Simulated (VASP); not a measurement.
Here is a VASP 6.6.1 calculation.

Contents of INCAR:

```
PREC     = Accurate       # precision mode
ENCUT    = 520            # plane-wave cutoff, eV
EDIFF    = 1E-6           # SCF threshold, eV
ISMEAR   = 0              # smearing method
SIGMA    = 0.1            # smearing width, eV
LREAL    = F              # projectors in reciprocal space
LASPH    = T              # aspherical terms in the spheres
NELM     = 100            # most SCF steps
ALGO     = Normal         # electronic algorithm
ISIF     = 2              # what is computed and relaxed
LWAVE    = F              # write WAVECAR
LCHARG   = F              # write CHGCAR
GGA      = PE             # functional
NBANDS   = 46             # bands
```

File KPOINTS:

```
Automatic mesh
0
Gamma
  4 4 2
```

The input POSCAR:

```
Ga2SiS
1.0
    4.0923781609      0.0004032400      0.0002365409
    0.0004100331      4.0907198886     -0.0007776381
   -0.0007194871     -0.0039852190     10.6972534419
Ga Si S
4 2 2
Direct
    0.0001860703      0.5010166433      0.1149737458
   -0.0001101996      0.4998565675      0.6150182062
    0.5003324047     -0.0010114642      0.3850513287
    0.4996935044     -0.0001232264      0.8850552094
    0.0003078445     -0.0003066550      0.4999957688
   -0.0002702368      0.0008643601      0.9999684570
    0.5000616611      0.4994777737      0.2499360961
    0.4997989515      0.5002260012      0.7500011883
```

Potentials or basis: VASP PAW PBE potentials, release 64 (Ga_d, Si, S).

Run with:

```console
$ cat potpaw_PBE.64/Ga_d/POTCAR potpaw_PBE.64/Si/POTCAR potpaw_PBE.64/S/POTCAR > POTCAR
$ mpirun -np 1 vasp_std > vasp.out
```

**Question.** Predict the band gap on the k mesh.

**Answer.** 0.36 eV.

**Question.** Estimate the pressure.

**Answer.** 0.0 GPa.

**Question.** What does it give for the largest force?

**Answer.** 0.021 eV/Å.

Forces in eV/Å, atoms in the order of the input:
```
Ga  -0.002 -0.006 -0.020
Ga   0.000  0.001 -0.021
Ga  -0.001  0.004  0.018
Ga   0.001  0.005  0.019
Si  -0.002  0.001  0.000
Si   0.001 -0.003  0.001
S    0.001  0.003  0.004
S    0.002 -0.006  0.000
```

A k mesh can miss the band edges.

The PBE single point behind this (8 atoms in its input) took 90 s on one MPI rank of AMD EPYC 9R45 (Zen 5). The host was shared, so the time is rough.
